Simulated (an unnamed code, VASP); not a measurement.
# ScCu: VASP beside the unnamed code

Contents of INCAR:

```
ALGO = Normal
EDIFF = 1E-6
ENCUT = 520
ISIF = 2
ISMEAR = -1
LASPH = True
LCHARG = False
LREAL = False
LWAVE = False
NBANDS = 18
NELM = 60
PREC = Accurate
SIGMA = 0.05
```

Contents of KPOINTS:

```
k-points
0
Gamma
  11 11 11
```

POSCAR

```
ScCu
1.0
    3.2560000000      0.0325600000      0.0325600000
    0.0325600000      3.2560000000      0.0325600000
    0.0325600000      0.0325600000      3.2560000000
Sc Cu
1 1
Direct
    0.5000000000      0.5000000000      0.5000000000
    0.0000000000      0.0000000000      0.0000000000
```

Input for the unnamed code:

```yaml
crystal:
  lattice:
    - [3.256, 0.03256, 0.03256]
    - [0.03256, 3.256, 0.03256]
    - [0.03256, 0.03256, 3.256]
  atoms:
    - { symbol: Sc, position: [0.5, 0.5, 0.5] }
    - { symbol: Cu, position: [0.0, 0.0, 0.0] }
kpoints:
  mp_grid: { grid: [11, 11, 11] }
  band_path:
    path:
      - [0.0, 0.0, 0.0]
      - [0.5, 0.5, 0.5]
      - [0.5193194925, 0.4806805075, 0.5]
      - [0.5, -0.4806805075, 0.4806805075]
      - [0.5, 0.0, 0.0]
      - [0.0, 0.0, 0.0]
      - [0.4903402537, -0.4903402537, 0.0]
      - [0.5096597463, 0.0, 0.4903402537]
      - [0.5, 0.0, 0.5]
    npoints: 5
scf:
  occupations: { method: fermi_dirac, width: 0.05 }
hamiltonian:
  xc: lda
  pseudopotentials: { kind: all_electron, lapw: { basis_error: 0.0005 } }
output:
  forces: true
  stress: true
  eigenvalues: true
```

Change from the starting cell: equal xy, yz and zx shear strains of +2 %.

Alike in both runs: task single point; functional LDA; k mesh 11 × 11 × 11; occupations fermi-dirac, width 0.05 eV; no spin polarisation.

|  | VASP | unnamed code |
| --- | --- | --- |
| version | VASP 6.6.1 | unnamed code |
| potentials or method | VASP PAW LDA potentials, release 64 (Sc_sv, Cu), cutoff 520 eV | all-electron LAPW, scalar-relativistic |

```csv
,VASP,unnamed code,unnamed code less VASP
pressure (GPa),-6.9,-7.5,-0.62
"traceless stress, the component that is largest in VASP (GPa)",-0.77,-0.76,+0.005
```

LDA's correlation is that of Perdew and Zunger in VASP and of Perdew and Wang (1992) in the unnamed code. The unnamed code ran all-electron here, and VASP with PAW potentials.

How long it took:

- unnamed code: 23 s of wall time on 1 thread of an Intel Xeon Platinum 8488C (Sapphire Rapids), started by `dft run input.yaml --threads 1 --pin off --max-ram 3072MiB --backend cpu --events-out ev --progress --plain --runs-dir out`.

Each run was timed once on a host shared with other jobs, which can slow it. A time includes anything else that the run computed. The unnamed code was a development build.
